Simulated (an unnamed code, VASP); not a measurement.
In3As in VASP and in the unnamed code

```
CELL_PARAMETERS angstrom
4.90358 0.00000 0.00000
0.00000 4.90358 0.00000
0.00000 0.00000 4.90358
ATOMIC_POSITIONS crystal
In 0.00000 0.50000 0.50000
In 0.50000 0.00000 0.50000
In 0.50000 0.50000 0.00000
As 0.00000 0.00000 0.00000
```

Alike in both runs: task single point; functional PBEsol; k mesh 10 × 10 × 10; occupations gaussian, width 0.1 eV; no spin polarisation.

```csv
,VASP,unnamed code
version,VASP 6.6.1,unnamed code
potentials or method,"VASP PAW PBE potentials, release 64 (In_d, As), cutoff 520 eV","scalar-relativistic, plane waves, PAW"
valence electrons in the cell,44,54
```

```csv
,VASP,unnamed code,unnamed code less VASP
gap on the k mesh at the Fermi level (eV),none,none,-
pressure (GPa),-6.3,-6.3,0.00
```

VASP's potentials were made for PBE, not for PBEsol. A gap of «none» marks a metal or a gap that the smearing closes. VASP's potentials hold 44 valence electrons a cell and the unnamed code's 54, so a difference there can come from the potentials and not from the codes.

Cost of the runs:

- unnamed code: 19 s of wall time on 1 thread (processor not recorded), started by `dft run input.yaml --threads 1 --pin off --max-ram 1331MiB --backend cpu --events-out ev --progress --plain --runs-dir out`.

Each time is that of a single run on a host shared with other jobs, which can slow it. A time includes anything else that the run computed. The unnamed code was a development build.
